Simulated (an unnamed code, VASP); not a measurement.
LiGeN: VASP beside the unnamed code

File INCAR:

```
SYSTEM = LiGeN
ALGO = Normal
EDIFF = 1E-7
EDIFFG = -0.04
ENCUT = 600
GGA = PE
IBRION = 2
ISIF = 3
ISMEAR = 0
LASPH = .TRUE.
LCHARG = .FALSE.
LREAL = .FALSE.
LWAVE = .FALSE.
NELM = 60
NSW = 90
PREC = Accurate
SIGMA = 0.1
```

KPOINTS

```
k-points
0
G
  6 6 4
  0 0 0
```

The input POSCAR:

```
LiGeN
1.0
    1.9688942500     -3.9966227500      0.0000000000
    1.9688942500      3.9966227500      0.0000000000
    0.0000000000      0.0000000000      5.2717475500
Li Ge N
2 2 2
Direct
    0.7324878100      0.2675121900      0.2500000000
    0.2675121900      0.7324878100      0.7500000000
    0.5000000000      0.5000000000      0.0000000000
    0.5000000000      0.5000000000      0.5000000000
    0.0923904400      0.9076095600      0.2500000000
    0.9076095600      0.0923904400      0.7500000000
```

Input for the unnamed code:

```yaml
crystal:
  lattice:
    - [1.96889425, -3.99662275, 0.0]
    - [1.96889425, 3.99662275, 0.0]
    - [0.0, 0.0, 5.27174755]
  atoms:
    - { symbol: Li, position: [0.73248781, 0.26751219, 0.25] }
    - { symbol: Li, position: [0.26751219, 0.73248781, 0.75] }
    - { symbol: Ge, position: [0.5, 0.5, 0.0] }
    - { symbol: Ge, position: [0.5, 0.5, 0.5] }
    - { symbol: "N", position: [0.09239044, 0.90760956, 0.25] }
    - { symbol: "N", position: [0.90760956, 0.09239044, 0.75] }
basis:
  ecutwfc: 420
kpoints:
  mp_grid: { grid: [6, 6, 4] }
hamiltonian:
  xc: pbe
scf:
  occupations: { method: gaussian, width: 0.1 }
  lower_state_search: "off"
output:
  forces: true
  stress: true
  eigenvalues: true
relax:
  adjacent_minimum: "off"
  f_tol: 0.04
  max_steps: 70
  cell: { stress_tol: 0.4 }
```

Alike in both runs: task relaxation of cell and atoms; functional PBE; k mesh 6 × 6 × 4; occupations gaussian, width 0.1 eV; no spin polarisation.

|  | VASP | unnamed code |
| --- | --- | --- |
| version | VASP 6.6.1 | unnamed code |
| potentials or method | VASP PAW PBE potentials, release 64 (Li_sv, Ge_d, N), cutoff 600 eV | scalar-relativistic, plane waves, PAW |
| valence electrons in the cell | 44 | 44 |

The unnamed code gave:

| Property | Result |
| --- | --- |
| gap on the k mesh at the Fermi level, each at its own relaxed structure (eV) | none |
| relaxed volume (Å³/atom) | 11.80 |
| relaxed length of the cell vector where the two differ most in proportion (Å) | 5.114 |

What did VASP give for the same quantities?

gap on the k mesh at the Fermi level, each at its own relaxed structure (eV): none; relaxed volume (Å³/atom): 11.73; relaxed length of the cell vector where the two differ most in proportion (Å): 5.091.

A gap of «none» marks a metal or a gap that the smearing closes.

Noted on VASP's run: the cutoff is under 1.25 times that of the potentials, so the pressure is a little rough; the volume moved by over 15 %.

Run times:

- unnamed code: 105 s of wall time on 1 thread of an Arm Neoverse V1, started by `dft run input.yaml --threads 1 --pin off --max-ram 2560MiB --backend cpu --events-out ev --progress --plain --runs-dir out`.

Each time is that of a single run on a host shared with other jobs, which can slow it. The unnamed code's time covers its whole relaxation, of 18 steps. The unnamed code was a development build. These times show the scale of the cost.
